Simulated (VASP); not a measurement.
The system is ZnSiP2.

```
CELL_PARAMETERS angstrom
-2.70891 2.70891 5.26882
2.70891 -2.70891 5.26882
2.70891 2.70891 -5.26882
ATOMIC_POSITIONS crystal
Zn 0.00000 0.00000 0.00000
Zn 0.75000 0.25000 0.50000
Si 0.50000 0.50000 0.00000
Si 0.25000 0.75000 0.50000
P 0.37500 0.39225 0.51725
P 0.87500 0.85775 0.48275
P 0.60775 0.12500 0.98275
P 0.14225 0.62500 0.01725
```

- Program: VASP 6.6.1
- Task: relaxation of cell and atoms
- Functional: PBE
- Dispersion: D3(BJ)
- Potentials or basis: VASP PAW PBE potentials, release 64 (Zn, Si, P)
- Cutoff: 500 eV
- k mesh: 8 × 8 × 8
- Occupations: gaussian, width 0.02 eV
- Spin: no spin polarisation

At the start: pressure -3.0 GPa; volume 19.33 Å³/atom.

Task: How do energy, volume and symmetry change on relaxing?

Result: Over 5 steps the energy falls by 6.6 meV/atom and the volume is 18.66 Å³/atom (-3.5 %); space group I-42d (No. 122, to 0.1 Å) before and after.

The path:
```
step  energy change (eV)  largest force (eV/Å)  pressure (GPa)  volume (Å³)
   1              0.0000                0.0289           -3.05       154.66
   2             -0.0360                0.1092            1.86       146.56
   3             -0.0521                0.0573           -0.01       149.36
   4             -0.0525                0.0242            0.00       149.32
   5             -0.0526                0.0037            0.01       149.29
```

Final structure:
```
CELL_PARAMETERS angstrom
-2.67755 2.67755 5.20593
2.67755 -2.67755 5.20593
2.67755 2.67755 -5.20593
ATOMIC_POSITIONS crystal
Zn 0.00000 0.00000 0.00000
Zn 0.75000 0.25000 0.50000
Si 0.50000 0.50000 0.00000
Si 0.25000 0.75000 0.50000
P 0.37500 0.39164 0.51664
P 0.87500 0.85836 0.48336
P 0.60836 0.12500 0.98336
P 0.14164 0.62500 0.01664
```

Cost: the PBE+D3(BJ) cell relaxation behind this (8 atoms in its input) needed 9.2 min (wall time) on one MPI rank of Intel Xeon 6975P-C (Granite Rapids). The command was `mpirun -np 1 vasp_std > vasp.out`. The host was shared, so the time is rough.
